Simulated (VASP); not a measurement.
# H3CCl in VASP: notebook

The runs below take H3CCl through single point, with PBE+D3(BJ).

Program: VASP 6.6.1. These are calculated values, not measurements. Logs are shortened: lines on timing, memory, paths and dates and some standing lists are left out, and cuts for length are marked.

## Step 1: The cell of the first run

The cell holds a disordered packing, 40 atoms: a = 9.854 Å, b = 9.854 Å, c = 9.854 Å, α = 90.00°, β = 90.00°, γ = 90.00°.

## Step 2: Single point, PBE+D3(BJ)

The input, INCAR:

```
PREC = Accurate
ENCUT = 520
EDIFF = 1E-6
ISMEAR = -1
SIGMA = 0.05
LREAL = Auto
LASPH = T
NELM = 60
ALGO = Normal
ISIF = 2
LWAVE = F
LCHARG = F
GGA = PE
IVDW = 12
NBANDS = 82
```

The input, KPOINTS:

```
Automatic mesh
0
Gamma
  1 1 1
```

The input, POSCAR:

```
H3CCl
1.0
    9.8538750000      0.0000000000      0.0000000000
    0.0000000000      9.8538750000      0.0000000000
    0.0000000000      0.0000000000      9.8538750000
C Cl H
8 8 24
Direct
    0.7010577000      0.7869987000      0.7065070000
    0.0244518000      0.4107810000      0.5934363000
    0.4009794000      0.3491935000      0.6239327000
    0.9452325000      0.8603207000      0.8982572000
    0.1205165000      0.5057285000      0.9041400000
    0.5719664000      0.4735446000      0.0076143000
    0.4654247000      0.1279632000      0.0629343000
    0.3065666000      0.6912772000      0.4253187000
    0.6049823000      0.6749774000      0.6028056000
   -0.0179743000      0.2445722000      0.5376881000
    0.3481026000      0.2011470000      0.5355050000
    0.8822255000      0.9925518000      1.0035105000
   -0.0440210000      0.4474219000      0.9495376000
    0.6000148000      0.6511226000      0.0221924000
    0.5578588000      0.1294083000      0.2178118000
    0.4089746000      0.5792011000      0.3279290000
    0.6851355000      0.8905688000      0.6716679000
    0.6673253000      0.7767196000      0.8111516000
    0.8079395000      0.7604331000      0.6984712000
   -0.0461457000      0.4410567000      0.6727673000
    0.1275911000      0.4100875000      0.6328804000
    0.0171812000      0.4802011000      0.5078675000
    0.4992066000      0.3810903000      0.5848424000
    0.3262847000      0.4289664000      0.6080892000
    0.4089431000      0.3257079000      0.7315387000
    1.0229690000      0.8045883000      0.9534386000
    0.8619301000      0.7928266000      0.8718135000
    0.9883288000      0.9047837000      0.8068253000
    0.1433324000      0.5970653000      0.9618554000
    0.1941784000      0.4268564000      0.9275312000
    0.1220455000      0.5279942000      0.7959922000
    0.6122942000      0.4387402000     -0.0891140000
    0.6234854000      0.4222102000      0.0907083000
    0.4634124000      0.4539088000      0.0125653000
    0.4532517000      0.2318474000      0.0275231000
    0.5214787000      0.0689270000     -0.0116761000
    0.3664851000      0.0822546000      0.0807030000
    0.3613402000      0.7192704000      0.5170262000
    0.2849400000      0.7813648000      0.3652309000
    0.2124201000      0.6399545000      0.4517092000
```

Potentials or basis: VASP PAW PBE potentials, release 64 (C, Cl, H).

Started as:

```sh
> cat potpaw_PBE.64/C/POTCAR potpaw_PBE.64/Cl/POTCAR potpaw_PBE.64/H/POTCAR > POTCAR
> mpirun -np 1 vasp_gam > vasp.out
```

OUTCAR:

```text
PREC = Accurate
   ENCUT = 520
   EDIFF = 1E-6
   ISMEAR = -1
   LREAL = Auto
   LASPH = T
   NELM = 60
   ISIF = 2
   GGA = PE
   IVDW = 12
 IVDW          = 12

 ion  position               nearest neighbor table
   1  0.701  0.787  0.707-  19 1.09  18 1.09  17 1.09   9 1.78
   2  0.024  0.411  0.593-  22 1.09  20 1.09  21 1.09  10 1.78
   3  0.401  0.349  0.624-  24 1.09  23 1.09  25 1.09  11 1.78
   4  0.945  0.860  0.898-  27 1.09  28 1.09  26 1.09  12 1.78
   5  0.121  0.506  0.904-  30 1.09  29 1.09  31 1.09  13 1.78
   6  0.572  0.474  0.008-  33 1.09  32 1.09  34 1.09  14 1.78
   7  0.465  0.128  0.063-  36 1.09  37 1.09  35 1.09  15 1.78
   8  0.307  0.691  0.425-  39 1.09  38 1.09  40 1.09  16 1.78
   9  0.605  0.675  0.603-   1 1.78
  10  0.982  0.245  0.538-   2 1.78
  11  0.348  0.201  0.536-   3 1.78
  12  0.882  0.993  0.004-   4 1.78
  13  0.956  0.447  0.950-   5 1.78
  14  0.600  0.651  0.022-   6 1.78
[... 24 lines left out ...]
  39  0.285  0.781  0.365-   8 1.09
  40  0.212  0.640  0.452-   8 1.09

  LATTYP: Found a simple cubic cell.
 ALAT       =     9.8538750000

  Lattice vectors:

 A1 = (   9.8538750000,   0.0000000000,   0.0000000000)
 A2 = (   0.0000000000,   9.8538750000,   0.0000000000)
 A3 = (   0.0000000000,   0.0000000000,   9.8538750000)

Analysis of symmetry for initial positions (statically):
=====================================================================
 Subroutine PRICEL returns:
 Original cell was already a primitive cell.

 Routine SETGRP: Setting up the symmetry group for a
 simple cubic supercell.

 Subroutine GETGRP returns: Found  1 space group operations
 (whereof  1 operations were pure point group operations)
 out of a pool of 48 trial point group operations.

The static configuration has the point symmetry C_1 .

Analysis of symmetry for dynamics (positions and initial velocities):
=====================================================================
 Subroutine PRICEL returns:
 Original cell was already a primitive cell.

 Routine SETGRP: Setting up the symmetry group for a
 simple cubic supercell.

 Subroutine GETGRP returns: Found  1 space group operations
 (whereof  1 operations were pure point group operations)
 out of a pool of 48 trial point group operations.

The dynamic configuration has the point symmetry C_1 .

 Subroutine INISYM returns: Found  1 space group operations
 (whereof  1 operations are pure point group operations),
 and found     1 'primitive' translations

----------------------------------------------------------------------------------------

                                     Primitive cell

  volume of cell :     956.8000

  direct lattice vectors                    reciprocal lattice vectors
     9.853875000  0.000000000  0.000000000     0.101482919  0.000000000  0.000000000
     0.000000000  9.853875000  0.000000000     0.000000000  0.101482919  0.000000000
     0.000000000  0.000000000  9.853875000     0.000000000  0.000000000  0.101482919

  length of vectors
     9.853875000  9.853875000  9.853875000     0.101482919  0.101482919  0.101482919

  position of ions in fractional coordinates (direct lattice)
     0.701057700  0.786998700  0.706507000
     0.024451800  0.410781000  0.593436300
     0.400979400  0.349193500  0.623932700
     0.945232500  0.860320700  0.898257200
     0.120516500  0.505728500  0.904140000
     0.571966400  0.473544600  0.007614300
[... 32 lines left out ...]
     0.284940000  0.781364800  0.365230900
     0.212420100  0.639954500  0.451709200

  ion indices of the primitive-cell ions
   primitive index   ion index
                 1           1
                 2           2
                 3           3
                 4           4
                 5           5
                 6           6
[... 32 lines left out ...]
                39          39
                40          40

----------------------------------------------------------------------------------------

 KPOINTS: Automatic mesh

Automatic generation of k-mesh.
 Grid dimensions read from file:
 generate k-points for:    1    1    1

 Generating k-lattice:

  Cartesian coordinates                     Fractional coordinates (reciprocal lattice)
     0.101482919  0.000000000  0.000000000     1.000000000  0.000000000  0.000000000
     0.000000000  0.101482919  0.000000000     0.000000000  1.000000000  0.000000000
     0.000000000  0.000000000  0.101482919     0.000000000  0.000000000  1.000000000

  Length of vectors
     0.101482919  0.101482919  0.101482919

  Shift w.r.t. Gamma in fractional coordinates (k-lattice)
     0.000000000  0.000000000  0.000000000

 Subroutine IBZKPT returns following result:
 ===========================================

 Found      1 irreducible k-points:

 Following reciprocal coordinates:
            Coordinates               Weight
  0.000000  0.000000  0.000000      1.000000
   k-points           NKPTS =      1   k-points in BZ     NKDIM =      1   number of bands    NBANDS=     82
   number of dos      NEDOS =    301   number of ions     NIONS =     40
   total plane-waves  NPLWV = 512000
   dimension x,y,z NGX =    80 NGY =   80 NGZ =   80
   dimension x,y,z NGXF=   160 NGYF=  160 NGZF=  160
   ions per type =               8   8  24
   NGX,Y,Z   is equivalent  to a cutoff of  13.50, 13.50, 13.50 a.u.
   NGXF,Y,Z  is equivalent  to a cutoff of  26.99, 26.99, 26.99 a.u.
 SYSTEM =  unknown system
   PREC   = accura    normal or accurate (medium, high low for compatibility)
   ISTART =      0    job   : 0-new  1-cont  2-samecut
   ICHARG =      2    charge: 1-file 2-atom 10-const
   ISPIN  =      1    spin polarized calculation?
   LNONCOLLINEAR =      F non collinear calculations
   LSORBIT =      F    spin-orbit coupling
   LASPH  =      T    aspherical Exc in radial PAW
   ENCUT  =  520.0 eV  38.22 Ry    6.18 a.u.  18.32 18.32 18.32*2*pi/ulx,y,z
   NELM   =     60;   NELMIN=  2; NELMDL= -5     # of ELM steps
   EDIFF  = 0.1E-05   stopping-criterion for ELM
   LREAL  =      T    real-space projection
   EDIFFG = 0.1E-04   stopping-criterion for IOM
   NSW    =      0    number of steps for IOM
   IBRION =     -1    ionic relax: 0-MD 1-quasi-New 2-CG
   NFREE  =      0    steps in history (QN), initial steepest desc. (CG)
   ISIF   =      2    stress and relaxation
   ISYM   =      2    0-nonsym 1-usesym 2-fastsym
   POTIM  = 0.5000    time-step for ionic-motion
   TEBEG  =    0.0;   TEEND  =   0.0 temperature during run
   PSTRESS=    0.0 pullay stress
   NELECT =     112.0000    total number of electrons
   NUPDOWN=      -1.0000    fix difference up-down
   EMIN   =  10.00;   EMAX   =-10.00  energy-range for DOS
   EFERMI =   0.00;   METHOD = LEGACY
   ISMEAR =    -1;   SIGMA  =   0.05  broadening in eV -4-tet -1-fermi 0-gaus
   EFERMI_NEDOS =   21; number of points for ismear=-14 and -15
   IALGO  =     38    algorithm
   IMIX   =      4    mixing-type and parameters
     AMIX     =   0.40;   BMIX     =  1.00
     AMIX_MAG =   1.60;   BMIX_MAG =  1.00
  volume/ion in A,a.u.               =      23.92       161.42
  Fermi-wavevector in a.u.,A,eV,Ry     =   0.800830  1.513350  8.725811  0.641329
  Thomas-Fermi vector in A             =   1.908201
   LORBIT       =      0    0 simple, 1 ext, 2 COOP (PROOUT), +10 PAW based schemes
   GGA     = PE    functional components
   LHFCALC =     F    Hartree Fock is set to
   AEXX    =    0.0000 exact exchange contribution
   IVDW    =    12    specifies the selected vdW correction
   LEPSILON=     F    determine dielectric tensor
   LRPA    =     F    only Hartree local field effects (RPA)
 non-spin polarized calculation
  energy-cutoff  :      520.00
  volume of cell :      956.80
 maximum number of plane-waves:     12839
 NGX is ok and might be reduce to    80

 number of electron     111.9999999 magnetization

 Free energy of the ion-electron system (eV)
  ---------------------------------------------------
  ext. energy  EPLUGINS =         0.00000000
  ---------------------------------------------------
  free energy    TOTEN  =      -179.08418222 eV

  energy without entropy =     -179.08418222  energy(sigma->0) =     -179.08418222

 E-fermi :  -2.9368     XC(G=0):  -4.9225

 val. band max:       -4.1457711689   @ k =   0.0000   0.0000   0.0000
 cond. band min:       0.8908516401   @ k =   0.0000   0.0000   0.0000
 fundamental gap:      5.0366228090
 Fermi energy:        -2.9367707586

 k-point     1 :       0.0000    0.0000    0.0000
  band No.  band energies     occupation
      1     -19.1989      2.00000
      2     -19.0203      2.00000
      3     -18.9359      2.00000
      4     -18.8407      2.00000
      5     -18.8188      2.00000
      6     -18.8011      2.00000
[... 60 lines left out ...]
     67       2.6438      0.00000
     68       2.8151      0.00000
 [bands above 68 left out]

------------------------ aborting loop because EDIFF is reached ----------------------------------------

 Edisp (eV)   -1.39991

 E8    (eV) :    -0.3685

  FORCE on cell =-STRESS in cart. coord.  units (eV):
  Direction    XX          YY          ZZ          XY          YZ          ZX
  --------------------------------------------------------------------------------------
  -------------------------------------------------------------------------------------
  Total       2.76362     1.07523     3.40356     0.31740     0.10943     0.79795
  in kB       4.62773     1.80050     5.69932     0.53150     0.18324     1.33618
  external pressure =        4.04 kB  Pullay stress =        0.00 kB

 VOLUME and BASIS-vectors are now :
 -----------------------------------------------------------------------------
  energy-cutoff  :      520.00
  volume of cell :      956.80
      direct lattice vectors                 reciprocal lattice vectors
     9.853875000  0.000000000  0.000000000     0.101482919  0.000000000  0.000000000
     0.000000000  9.853875000  0.000000000     0.000000000  0.101482919  0.000000000
     0.000000000  0.000000000  9.853875000     0.000000000  0.000000000  0.101482919

 POSITION                                       TOTAL-FORCE (eV/Angst)
 -----------------------------------------------------------------------------------
      6.90813      7.75499      6.96183        -0.147622      0.051488     -0.192963
      0.24094      4.04778      5.84765        -0.117020     -0.118242     -0.165249
      3.95120      3.44091      6.14815         0.106270     -0.127387     -0.033470
      9.31420      8.47749      8.85131         0.067924      0.035586      0.157373
      1.18755      4.98339      8.90928        -0.009312      0.087912      0.115822
      5.63609      4.66625      0.07503         0.100012      0.025111     -0.043076
[... 32 lines left out ...]
      2.80776      7.69947      3.59894        -0.025550      0.164517     -0.130373
      2.09316      6.30603      4.45109        -0.218729     -0.135110     -0.004625
 -----------------------------------------------------------------------------------
    total drift:                                0.019837      0.005631     -0.004655

  FREE ENERGIE OF THE ION-ELECTRON SYSTEM (eV)
  ---------------------------------------------------
  free  energy   TOTEN  =      -180.4840880273 eV

  energy  without entropy=     -180.4840880272  energy(sigma->0) =     -180.48408803
```

Run time: 95 s. Hardware: 1 thread of Intel Xeon 6975P-C (Granite Rapids), shared host; peak memory 0.89 GiB.

What came out:

* Free energy: -180.4841 eV
* Pressure: 0.4 GPa
* Largest force: 0.316 eV/Å
* Band gap on the k mesh: 5.04 eV
* Dispersion energy per atom: -0.035 eV

Forces on the atoms (eV/Å):
```
C   -0.148  0.051 -0.193
C   -0.117 -0.118 -0.165
C    0.106 -0.127 -0.033
C    0.068  0.036  0.157
C   -0.009  0.088  0.116
C    0.100  0.025 -0.043
C    0.039 -0.091  0.050
C   -0.079  0.016 -0.027
Cl   0.061 -0.119 -0.008
Cl  -0.122 -0.006  0.003
Cl   0.011 -0.057  0.019
Cl  -0.072  0.074  0.045
Cl  -0.080 -0.007  0.030
Cl  -0.015  0.096  0.099
Cl   0.058  0.038  0.029
Cl  -0.017 -0.101 -0.020
H   -0.015  0.205 -0.135
H   -0.124 -0.097  0.109
H    0.011 -0.127 -0.256
H   -0.179 -0.010  0.130
H    0.114 -0.136 -0.039
H   -0.019  0.106 -0.227
H    0.144  0.082 -0.089
H   -0.039  0.163 -0.080
H    0.009 -0.074  0.241
H    0.143 -0.071  0.148
H    0.114 -0.034  0.293
H    0.100  0.147 -0.187
H    0.052  0.139  0.152
H    0.125 -0.186  0.061
H    0.015  0.087 -0.062
H    0.103 -0.032 -0.218
H    0.092 -0.076  0.191
H   -0.251  0.057  0.050
H   -0.035  0.166 -0.046
H    0.152 -0.120 -0.136
H   -0.196 -0.072  0.062
H    0.145  0.056  0.115
H   -0.026  0.165 -0.130
H   -0.219 -0.135 -0.005
```

Stress tensor (GPa, compression positive):
```
0.46 0.05 0.13
0.05 0.18 0.02
0.13 0.02 0.57
```

Caveat: the k points lie up to 0.64 Å⁻¹ apart.

## Step 3: Single point, PBE+D3(BJ)

The input, INCAR:

```
SYSTEM = H3CCl
PREC = Accurate ; ENCUT = 520
EDIFF = 1E-6 ; ISMEAR = -1
SIGMA = 0.05 ; LREAL = Auto
LASPH = .True. ; NELM = 60
ALGO = Normal ; ISIF = 2
LWAVE = .False. ; LCHARG = .False.
GGA = PE ; IVDW = 12
NBANDS = 82
```

The input, KPOINTS:

```
Automatic mesh
0
Gamma
  1 1 1
  0 0 0
```

The input, POSCAR:

```
H3CCl
1.0
    9.8538750000      0.0000000000      0.0000000000
    0.0000000000      9.8538750000      0.0000000000
    0.0000000000      0.0000000000      9.8538750000
C Cl H
8 8 24
Direct
    0.6985678223      0.7879539775      0.7054585125
    0.0279382476      0.4094734305      0.5934822595
    0.3979652675      0.3507249686      0.6260988697
    0.9514125154      0.8608491583      0.9021932996
    0.1190191676      0.5068767363      0.9078966396
    0.5709530515      0.4772437239      0.0071545458
    0.4647105834      0.1284266342      0.0605548579
    0.3054940315      0.6909363068      0.4191954942
    0.6060356966      0.6754398650      0.6026258705
   -0.0138118253      0.2394590960      0.5369562735
    0.3469295074      0.2004592102      0.5315066408
    0.8857124735      0.9943499385      1.0026207964
   -0.0480927554      0.4419885578      0.9497481955
    0.6018951935      0.6525554668      0.0226103944
    0.5546853395      0.1341096777      0.2190204361
    0.4079613350      0.5788281260      0.3301746775
    0.6728013091      0.8860981086      0.6617802641
    0.6876482602      0.7617916809      0.8150296203
    0.8059468991      0.7729649503      0.6760081694
   -0.0443886288      0.4254163971      0.6807981632
    0.1348809479      0.4079816316      0.6221816291
    0.0057845264      0.4688206416      0.4921211199
    0.4924357169      0.3701183545      0.5670256625
    0.3160178103      0.4205959584      0.5937258185
    0.4261876673      0.3248062311      0.7317730335
    1.0330758204      0.8056627469      0.9598153011
    0.8773096878      0.7774809402      0.8920856008
    0.9932031815      0.9172838097      0.8148469511
    0.1125039642      0.5977851353      0.9745607692
    0.1910821885      0.4246552752      0.9155991932
    0.1336834494      0.5193895802      0.7976963377
    0.6101356066      0.4222501300     -0.0894368967
    0.6271238472      0.4176022123      0.0938818485
    0.4593827301      0.4577285586     -0.0023341071
    0.4537301315      0.2378658142      0.0059468991
    0.5135340158      0.0654463346     -0.0204995497
    0.3647905012      0.0847889790      0.0810645558
    0.3569154267      0.7395872182      0.5037307658
    0.2738516573      0.7868376654      0.3686570004
    0.2079993911      0.6550925397      0.4527660438
```

Potentials or basis: VASP PAW PBE potentials, release 64 (C, Cl, H).

Started as:

```sh
> cat potpaw_PBE.64/C/POTCAR potpaw_PBE.64/Cl/POTCAR potpaw_PBE.64/H/POTCAR > POTCAR
> mpirun -np 1 vasp_gam > vasp.out
```

It took 96 s on 1 thread of Intel Xeon 6975P-C (Granite Rapids), shared host; peak memory 0.89 GiB.

Results (log left out):

```yaml
Free_energy: -178.4448 eV
Pressure: -0.8 GPa
Largest_force: 2.811 eV/Å
Band_gap_on_the_k_mesh: 4.83 eV
Dispersion_energy_per_atom: -0.035 eV
```

Forces in eV/Å, atoms in the order of the input:
```
C    1.226 -0.284 -0.474
C   -1.589 -0.135 -1.728
C    0.919 -0.791 -1.868
C    1.040 -0.598  0.883
C   -1.061  0.088 -0.268
C    0.752 -2.690 -0.322
C   -0.076  1.576 -1.743
C   -0.662  2.364  0.320
Cl  -0.486 -0.845 -0.196
Cl   0.019 -0.194  0.154
Cl  -0.146 -0.466  0.472
Cl  -0.356  0.097  0.495
Cl   0.053 -0.325 -0.474
Cl   0.098 -0.098 -0.160
Cl  -0.114  0.088 -0.829
Cl  -0.105 -0.135 -0.218
H   -0.233  0.535  0.919
H   -0.395  0.650 -0.766
H   -0.216 -0.053  0.242
H    0.778  0.422 -0.896
H   -0.133  0.175 -0.039
H    0.497 -0.404  2.273
H   -0.430  0.698  0.717
H    0.747  0.203  1.044
H   -0.737  0.360 -0.307
H   -0.133  0.878 -0.336
H   -0.079  0.701 -0.627
H   -0.270 -0.995 -0.197
H    1.404 -0.514 -0.669
H    0.545 -0.202  1.512
H   -0.849  1.039  0.151
H   -0.024  1.466  0.971
H   -1.402  1.126 -1.165
H    0.608  0.269  0.769
H    0.161 -2.127  1.610
H    0.153  0.150  0.906
H   -0.108  0.215  0.008
H    0.545 -0.607  0.575
H    0.433 -0.556 -0.984
H   -0.375 -1.078  0.245
```

Stress tensor (GPa, compression positive):
```
-0.25  0.66  0.15
 0.66 -0.77  0.49
 0.15  0.49 -1.44
```

Levels at points of the mesh, in eV from the valence-band top:
```
           k point  band 54  band 55  band 56  band 57  band 58  band 59
(0.00, 0.00, 0.00)    -0.31    -0.30     0.00     4.83     5.22     5.29
```

Caveat: the k points lie up to 0.64 Å⁻¹ apart.
